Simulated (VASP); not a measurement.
A run of VASP 6.6.1:

INCAR

```
PREC     = Accurate       # precision mode
ENCUT    = 520            # plane-wave cutoff, eV
EDIFF    = 1E-6           # SCF threshold, eV
ISMEAR   = -1             # smearing method
SIGMA    = 0.15           # smearing width, eV
LREAL    = Auto         
LASPH    = True           # aspherical terms in the spheres
NELM     = 100            # most SCF steps
ALGO     = Normal         # electronic algorithm
ISIF     = 2              # what is computed and relaxed
LWAVE    = False          # write WAVECAR
LCHARG   = False          # write CHGCAR
GGA      = PS             # functional
NBANDS   = 30             # bands
```

KPOINTS

```
regular mesh
0
Gamma
  4 4 3
```

File POSCAR:

```
Be16H
1.0
   -2.2900000000     -3.9663960000      0.0000000000
    3.4350000000     -1.9831980000      0.0000000000
    0.0000000000      0.0000000000      7.1768600000
Be H
16 1
Direct
    0.7505912951      0.5007062782      0.0041036052
    0.4999375246      0.3335924109      0.2484185284
    0.7503971953      0.5012336469      0.4954223713
    0.4781925989      0.3197738141      0.7493802304
    0.5001481400      0.0000067658     -0.0023624538
    0.2504548199      0.8326793413      0.2471714650
    0.4988326815      0.0001472608      0.4966419855
    0.2504509586      0.8218747293      0.7469589765
    0.2505033138      0.4996927478     -0.0007334684
    0.0009480615      0.3337269464      0.2484320441
    0.2503691335      0.4992894660      0.4959937912
    0.0224531335      0.3198429915      0.7493590512
    0.0010205618      0.0000771722     -0.0023970093
    0.7504779295      0.8363221131      0.2477674080
    0.0019756399      0.0001400918      0.4966447722
    0.7504612131      0.8679913182      0.7485132774
    0.7502517757      0.5030356816      0.7223574098
```

Potentials or basis: VASP PAW PBE potentials, release 64 (Be, H).

The run is started by

```console
$ cat potpaw_PBE.64/Be/POTCAR potpaw_PBE.64/H/POTCAR > POTCAR
$ mpirun -np 1 vasp_std > vasp.out
```

Hardware: 1 thread of Intel(R) Xeon(R) 6975P-C (Granite Rapids), with other jobs on the host.

Task: Estimate the wall time of this run.

Result: It took 120 s on 1 thread of Intel(R) Xeon(R) 6975P-C (Granite Rapids), on a shared host, peak memory 0.25 GiB. Counts: scf iterations 12, k points 26.
